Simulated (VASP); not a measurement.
# Cd2TeO: single point with PBEsol

Crystal: Cd2TeO.

```
CELL_PARAMETERS angstrom
1.88910 1.09068 6.41856
-1.88910 1.09068 6.41856
0.00000 -2.18135 6.41856
ATOMIC_POSITIONS crystal
O 0.00000 0.00000 0.00000
Te 0.50000 0.50000 0.50000
Cd 0.27220 0.27220 0.27220
Cd 0.72780 0.72780 0.72780
```

```json
{
 "Program": "VASP 6.6.1",
 "Task": "single point",
 "Functional": "PBEsol",
 "Potentials or basis": "VASP PAW PBE potentials, release 64 (O, Te, Cd)",
 "Cutoff": "600 eV",
 "k mesh": "6 × 6 × 6",
 "Occupations": "methfessel-paxton, width 0.2 eV",
 "Spin": "no spin polarisation"
}
```

```
Pressure               : -1.8 GPa
Largest force          : 0.130 eV/Å
Band gap on the k mesh : zero (bands 18 and 19 overlap by 1.21 eV)
```

Forces on the atoms (eV/Å):
```
O    0.000  0.000  0.000
Te   0.000  0.000  0.000
Cd   0.000  0.000  0.130
Cd   0.000  0.000 -0.130
```

Stress tensor (GPa, compression positive):
```
-2.43  0.00  0.00
 0.00 -2.43  0.00
 0.00  0.00 -0.65
```

Levels at points of the mesh, in eV from the Fermi level:
| k point | band 14 | band 15 | band 16 | band 17 | band 18 | band 19 | band 20 | band 21 | band 22 | band 23 |
| --- | --- | --- | --- | --- | --- | --- | --- | --- | --- | --- |
| (0.00, 0.00, 0.00) | -2.72 | -2.69 | -2.69 | -2.16 | 0.51 | 0.51 | 4.04 | 5.79 | 5.79 | 5.99 |
| (0.50, 0.00, 0.00) | -5.39 | -3.42 | -3.26 | -2.86 | -0.93 | 0.67 | 1.70 | 3.51 | 4.25 | 5.93 |
| (0.50, 0.50, 0.00) | -5.32 | -3.48 | -3.22 | -1.40 | -1.10 | -0.63 | 2.14 | 3.56 | 4.66 | 5.98 |
| (0.50, 0.50, 0.50) | -3.72 | -2.67 | -2.67 | -0.08 | 0.44 | 0.44 | 2.31 | 5.33 | 7.02 | 7.02 |

Run time: 4.2 min on 1 thread of Intel(R) Xeon(R) Processor (Emerald Rapids), with other jobs on the host, peak memory 0.42 GiB.

Caveat: the PAW data sets were made with another functional, which shifts forces and pressure a little; spin-orbit coupling is left out, which moves the levels of the heavy elements.
